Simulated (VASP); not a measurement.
Wanted: the native input for a VASP 6.6.1 run.

```yaml
Task: single point
Functional: PBE
Potentials_or_basis: VASP PAW PBE potentials, release 64 (Ge_d, As)
Cutoff: 500 eV
k_mesh: 4 × 4 × 3
Occupations: gaussian, width 0.2 eV
Spin: no spin polarisation
Dipole_correction: no
Further_INCAR_settings: ALGO = Normal; EDIFF = 1e-06; NBANDS = 25
```

The structure of GeAs4 lies in POSCAR:

```
GeAs4
1.0
    1.8230878548     -5.0841768032      0.0000000000
    1.8230878548      5.0841768032      0.0000000000
    0.0000000000      0.0000000000      6.8978949163
Ge As
1 4
Direct
    0.5000000000      0.5000000000      0.5000000000
    0.6649914583      0.3350085417      0.8067904288
    0.3350085417      0.6649914583      0.8067904288
    0.3350085417      0.6649914583      0.1932095712
    0.6649914583      0.3350085417      0.1932095712
```

The cell was generated, and may not be a known phase.

These files were run (other wordings do the same):

INCAR

```
PREC = Accurate ; ENCUT = 500
EDIFF = 1E-6 ; ISMEAR = 0
SIGMA = 0.2 ; LREAL = F
LASPH = T ; NELM = 120
ALGO = Normal ; ISIF = 2
LWAVE = F ; LCHARG = F
GGA = PE ; NBANDS = 25
GGA_COMPAT = F
```

KPOINTS

```
Automatic mesh
0
Gamma
  4 4 3
```

Potentials or basis: VASP PAW PBE potentials, release 64 (Ge_d, As).

The run is started by

```console
$ cat potpaw_PBE.64/Ge_d/POTCAR potpaw_PBE.64/As/POTCAR > POTCAR
$ mpirun -np 1 vasp_std > vasp.out
```

It gave:

```yaml
Pressure: 0.4 GPa
Largest_force: 0.012 eV/Å
Band_gap_on_the_k_mesh: zero (bands 17 and 18 overlap by 0.50 eV)
```

Caveat: the k points lie up to 0.46 Å⁻¹ apart.

Run time: 61 s on 1 thread of Intel Xeon 8481C, on a shared host, peak memory 0.27 GiB.
